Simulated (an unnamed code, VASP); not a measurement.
# Mg3ZnS4 in VASP and in the unnamed code

```xyz
8
Lattice="-2.8738 2.8738 5.7384 2.8738 -2.8738 5.7384 2.8738 2.8738 -5.7384" Properties=species:S:1:pos:R:3 pbc="T T T"
Mg    0.0000    2.8738    2.8692
Mg    0.0000    0.0000    5.7384
Mg    2.8738    0.0000    2.8692
S     1.4778   -1.4778    4.3363
S     1.4778    1.4778    7.1406
S    -1.4778    1.4778    4.3363
S     1.3960    1.3960    1.4021
Zn    0.0000    0.0000    0.0000
```

Alike in both runs: task single point; functional PBE; k mesh 6 × 6 × 6; no spin polarisation.

|  | VASP | unnamed code |
| --- | --- | --- |
| version | VASP 6.6.1 | unnamed code |
| potentials or method | VASP PAW PBE potentials, release 64 (Mg, S, Zn) | plane waves, PAW |
| plane-wave cutoff (eV) | 520 | 420 |
| occupations | gaussian, width 0.01 eV | fixed |
| valence electrons in the cell | 42 | 66 |

The unnamed code gave:

| Property | Result |
| --- | --- |
| gap on the k mesh at the Fermi level (eV) | 2.73 |
| pressure (GPa) | -3.0 |
| rms of the force components (eV/Å) | 0.005 |

Q: Which values does VASP return?

A: gap on the k mesh at the Fermi level (eV): 2.72; pressure (GPa): -3.1; rms of the force components (eV/Å): 0.004.

VASP's potentials hold 42 valence electrons a cell and the unnamed code's 66, so a difference there can come from the potentials and not from the codes.

Time and hardware:

|  | VASP | unnamed code |
| --- | --- | --- |
| wall time | not given | 8.5 s |
| run on | 1 core | 2 threads |
| processor | AMD EPYC 7R13 (Zen 3) | Arm Neoverse V2 |
| launch command | `mpirun -np 1 vasp_std > vasp.out` | `dft run input.yaml --threads 2 --pin off --max-ram 3686MiB --backend cpu --events-out ev --progress --plain --runs-dir out` |

Each time is that of a single run on a shared host, so it is rough. A time includes anything else that the run computed. The unnamed code was a development build.
